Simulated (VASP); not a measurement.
Wanted: the native input for a VASP 6.6.1 run.

| Property | Result |
| --- | --- |
| Task | electric field gradients |
| Functional | r2SCAN |
| Potentials or basis | VASP PAW PBE potentials, release 64 (Re, H, N, O) |
| Cutoff | 520 eV |
| k mesh | 5 × 5 × 5 |
| Occupations | fermi-dirac, width 0.02 eV |
| Spin | no spin polarisation |
| Dipole correction | no |
| Further INCAR settings | LREAL = Auto; ALGO = Normal; EDIFF = 1e-08; NBANDS = 56 |

The system is ReH4NO4.

```
Re H N O
1.0
    -3.00046    3.00046    6.22330
     3.00046   -3.00046    6.22330
     3.00046    3.00046   -6.22330
Re H N O
2 8 2 8
Direct
  0.25000 0.75000 0.50000
  0.50000 0.50000 0.00000
  0.66765 0.25421 0.32332
  0.00421 0.18088 0.08656
  0.93088 0.34432 0.67668
  0.09432 0.91765 0.91344
  0.08235 0.99579 0.17668
  0.74579 0.06912 0.41344
  0.81912 0.90568 0.82332
  0.65568 0.33235 0.58656
  0.75000 0.25000 0.50000
  0.00000 0.00000 0.00000
  0.28911 0.87540 0.82499
  0.62540 0.30041 0.08629
  0.05041 0.46412 0.17501
  0.21412 0.53911 0.91371
  0.46089 0.37460 0.67501
  0.12460 0.94959 0.41371
  0.69959 0.78588 0.32499
  0.53588 0.71089 0.58629
```

These files were run (other wordings do the same):

POSCAR

```
ReH4NO4
1.0
   -3.0004550000      3.0004550000      6.2233000000
    3.0004550000     -3.0004550000      6.2233000000
    3.0004550000      3.0004550000     -6.2233000000
Re H N O
2 8 2 8
Direct
    0.2500000000      0.7500000000      0.5000000000
    0.5000000000      0.5000000000      0.0000000000
    0.6676452689      0.2542068297      0.3233240550
    0.0042068297      0.1808827747      0.0865615608
    0.9308827747      0.3443212139      0.6766759450
    0.0943212139      0.9176452689      0.9134384392
    0.0823547311      0.9957931703      0.1766759450
    0.7457931703      0.0691172253      0.4134384392
    0.8191172253      0.9056787861      0.8233240550
    0.6556787861      0.3323547311      0.5865615608
    0.7500000000      0.2500000000      0.5000000000
    0.0000000000      0.0000000000      0.0000000000
    0.2891093612      0.8754004519      0.8249928145
    0.6254004519      0.3004076373      0.0862910906
    0.0504076373      0.4641165467      0.1750071855
    0.2141165467      0.5391093612      0.9137089094
    0.4608906388      0.3745995481      0.6750071855
    0.1245995481      0.9495923627      0.4137089094
    0.6995923627      0.7858834533      0.3249928145
    0.5358834533      0.7108906388      0.5862910906
```

INCAR.step1

```
  PREC = Accurate
  ENCUT = 520
  ISMEAR = -1
  SIGMA = 0.02
  LREAL = Auto
  LASPH = T
  NELM = 100
  NBANDS = 56
  GGA = PE
  ALGO = Normal
  EDIFF = 1E-4
  LWAVE = T
  LCHARG = F
```

INCAR.step2

```
  PREC = Accurate
  ENCUT = 520
  EDIFF = 1E-8
  ISMEAR = -1
  SIGMA = 0.02
  LREAL = Auto
  LASPH = T
  NELM = 100
  ALGO = Normal
  ISIF = 2
  LWAVE = F
  LCHARG = F
  METAGGA = R2SCAN
  LMIXTAU = T
  LEFG = T
  NBANDS = 56
  ISTART = 1
```

KPOINTS

```
Automatic mesh
0
Gamma
  5 5 5
```

Potentials or basis: VASP PAW PBE potentials, release 64 (Re, H, N, O).

Run with:

```bash
$ cat potpaw_PBE.64/Re/POTCAR potpaw_PBE.64/H/POTCAR potpaw_PBE.64/N/POTCAR potpaw_PBE.64/O/POTCAR > POTCAR
$ cp INCAR.step1 INCAR
$ mpirun -np 1 vasp_std > vasp.out
$ cp INCAR.step2 INCAR
$ mpirun -np 1 vasp_std > vasp.out
```

Results of the run:

The pressure is -0.6 GPa and the largest force is 0.296 eV/Å. The band gap on the k mesh is 4.51 eV and the largest electric field gradient by atom is Re +14.8; H +27.8; N +0.6; O +34.0 V/Å².

Caveat: without QUAD_EFG the Cq values of the log hold for a quadrupole moment of 1 mb, not for the nuclei; the PAW data sets were made with another functional, which shifts forces and pressure a little; spin-orbit coupling is left out, which moves the levels of the heavy elements.

Wall time 59 min on 1 thread of Intel(R) Xeon(R) Platinum 8259CL CPU @ 2.50GHz (Skylake/Cascade Lake) (shared host), peak memory 0.58 GiB.
